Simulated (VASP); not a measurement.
BP:

```xyz
2
Lattice="0.0000 2.2683 2.2683 2.2683 0.0000 2.2683 2.2683 2.2683 0.0000" Properties=species:S:1:pos:R:3 pbc="T T T"
B     0.0000    0.0000    0.0000
P     1.1342    1.1342    1.1342
```

Base run:

```yaml
Program: VASP 6.6.1
Functional: PBE
Potentials_or_basis: VASP PAW PBE potentials, release 64 (B, P)
Cutoff: 500 eV
k_mesh: 8 × 8 × 8
Occupations: gaussian, width 0.01 eV
Spin: no spin polarisation
```

Its results: band gap on the k mesh 1.27 eV (least direct gap 3.40 eV); pressure 1.1 GPa.

Q: After a change of settings the same cell gave: band gap on the k mesh 1.31 eV (least direct gap 3.38 eV); pressure 2.2 GPa. Which change was it?
A. k mesh from 8 × 8 × 8 to 4 × 4 × 4
B. functional from PBE to HSE06; cutoff from 500 eV to 420 eV; k mesh from 8 × 8 × 8 to 6 × 6 × 6
C. functional from PBE to PBEsol; k mesh from 8 × 8 × 8 to 6 × 6 × 6
D. functional from PBE to r2SCAN; cutoff from 500 eV to 550 eV; k mesh from 8 × 8 × 8 to 6 × 6 × 6

A: A.

Caveats: some runs use coarse meshes.

Run times: 6 timed runs behind this (inputs of 2 atoms) took 1.9 s to 3.7 min of wall time each (median 8.3 s), on one MPI rank of Intel Xeon Platinum 8488C (Sapphire Rapids). The hosts were shared with other jobs, which can slow a run.
